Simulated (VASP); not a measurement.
Input of a VASP 6.6.1 run:

Contents of INCAR:

```
ALGO = Normal
EDIFF = 1E-6
ENCUT = 600
GGA = PE
GGA_COMPAT = False
ISIF = 2
ISMEAR = 0
LASPH = True
LCHARG = False
LREAL = False
LWAVE = False
NBANDS = 19
NELM = 120
PREC = Accurate
SIGMA = 0.05
```

KPOINTS

```
k-points
0
Gamma
  10 10 10
```

The input POSCAR:

```
CaF2
1.0
    0.0000000000      2.7686690334      2.6579222721
    2.7686690334      0.0000000000      2.6579222721
    2.7686690334      2.7686690334      0.0000000000
Ca F
1 2
Direct
    0.0000000000      0.0000000000      0.0000000000
    0.2500000000      0.2500000000      0.2500000000
    0.7500000000      0.7500000000      0.7500000000
```

Potentials or basis: VASP PAW PBE potentials, release 64 (Ca_sv, F).

The run is started by

```bash
$ cat potpaw_PBE.64/Ca_sv/POTCAR potpaw_PBE.64/F/POTCAR > POTCAR
$ mpirun -np 1 vasp_std > vasp.out
```

Q: Estimate the pressure.

A: 2.4 GPa.

Q: Predict the band gap on the k mesh.

A: 7.08 eV (least direct gap 7.31 eV).

Stress tensor (GPa, compression positive):
```
0.83 0.00 0.00
0.00 0.83 0.00
0.00 0.00 5.60
```

 A k mesh can miss the band edges.

Cost: the PBE single point behind this (3 atoms in its input) took 1.8 min of wall time on one MPI rank of Intel Xeon 8259CL. The host was shared with other jobs.
